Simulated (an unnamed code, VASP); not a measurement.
# Al3Ni2: VASP beside the unnamed code

Contents of POSCAR:

```
Al3Ni2
1.0
    3.9065533283      0.0000000000      0.0000000000
   -1.9532766642      3.3831744235      0.0000000000
    0.0000000000      0.0000000000      4.8615270317
Al Ni
3 2
Direct
    0.0000000000      0.0000000000      0.0000000000
    0.3333333333      0.6666666667      0.6484376367
    0.6666666667      0.3333333333      0.3515623633
    0.3333333333      0.6666666667      0.1462123372
    0.6666666667      0.3333333333      0.8537876628
```

File INCAR.step1:

```
PREC     = Accurate       # precision mode
ENCUT    = 520            # plane-wave cutoff, eV
ISMEAR   = 0              # smearing method
SIGMA    = 0.15           # smearing width, eV
LREAL    = False          # projectors in reciprocal space
LASPH    = True           # aspherical terms in the spheres
NELM     = 100            # most SCF steps
NBANDS   = 22             # bands
GGA      = PE             # functional
ALGO     = Normal         # electronic algorithm
EDIFF    = 1E-4           # SCF threshold, eV
LWAVE    = True           # write WAVECAR
LCHARG   = False          # write CHGCAR
```

INCAR.step2

```
PREC     = Accurate       # precision mode
ENCUT    = 520            # plane-wave cutoff, eV
EDIFF    = 1E-6           # SCF threshold, eV
ISMEAR   = 0              # smearing method
SIGMA    = 0.15           # smearing width, eV
LREAL    = False          # projectors in reciprocal space
LASPH    = True           # aspherical terms in the spheres
NELM     = 100            # most SCF steps
ALGO     = Normal         # electronic algorithm
ISIF     = 2              # what is computed and relaxed
LWAVE    = False          # write WAVECAR
LCHARG   = True           # write CHGCAR
METAGGA  = R2SCAN         # meta-GGA
LMIXTAU  = True         
LELF     = True           # ELF
LVHAR    = True         
NBANDS   = 22             # bands
ISTART   = 1
```

KPOINTS

```
Automatic mesh
0
Gamma
  12 12 10
```

Input for the unnamed code:

```yaml
crystal:
  lattice:
    - [3.9065533283, 0.0, 0.0]
    - [-1.9532766642, 3.3831744235, 0.0]
    - [0.0, 0.0, 4.8615270317]
  atoms:
    - { symbol: Al, position: [0.0, 0.0, 0.0] }
    - { symbol: Al, position: [0.3333333333, 0.6666666667, 0.6484376367] }
    - { symbol: Al, position: [0.6666666667, 0.3333333333, 0.3515623633] }
    - { symbol: Ni, position: [0.3333333333, 0.6666666667, 0.1462123372] }
    - { symbol: Ni, position: [0.6666666667, 0.3333333333, 0.8537876628] }
basis:
  ecutwfc: 500
kpoints:
  mp_grid: { grid: [12, 12, 10] }
hamiltonian:
  xc: r2scan
scf:
  occupations: { method: gaussian, width: 0.15 }
output:
  forces: true
  stress: true
  eigenvalues: true
```

Change from the starting cell: strain -0.025 along x and y, +0.000 along z, atoms carried along.

Alike in both runs: task single point; functional r2SCAN; k mesh 12 × 12 × 10; occupations gaussian, width 0.15 eV; no spin polarisation.

|  | VASP | unnamed code |
| --- | --- | --- |
| version | VASP 6.6.1 | unnamed code |
| potentials or method | VASP PAW PBE potentials, release 64 (Al, Ni) | scalar-relativistic, plane waves, PAW |
| plane-wave cutoff (eV) | 520 | 500 |
| valence electrons in the cell | 29 | 45 |

```csv
,VASP,unnamed code,unnamed code less VASP
gap on the k mesh at the Fermi level (eV),none,none,-
pressure (GPa),7.9,8.2,+0.28
"traceless stress, the component that is largest in VASP (GPa)",-3.79,-3.82,-0.036
rms of the force components (eV/Å),0.056,0.048,-0.0073
```

VASP's potentials were made for PBE, not for r2SCAN. Atom by atom the forces differ by 0.009 eV/Å (rms over components). A gap of «none» marks a metal or a gap that the smearing closes. The functional is the same, so the differences come from potentials, cutoffs and numerics. VASP's potentials hold 29 valence electrons a cell and the unnamed code's 45, so a difference there can come from the potentials and not from the codes.

Cost of the runs:

|  | VASP | unnamed code |
| --- | --- | --- |
| wall time | not given | 39 s |
| run on | 1 core | 2 threads |
| processor | virtual AMD Turin | AMD EPYC (Zen 3) |
| launch command | `mpirun -np 1 vasp_std > vasp.out` | `dft run input.yaml --threads 2 --pin off --max-ram 5120MiB --backend cpu --events-out ev --progress --plain --runs-dir out` |

Each time is that of a single run on a shared host, so it is rough. A run may also have computed things that aren't shown. The unnamed code was a development build. These times show the scale of the cost.
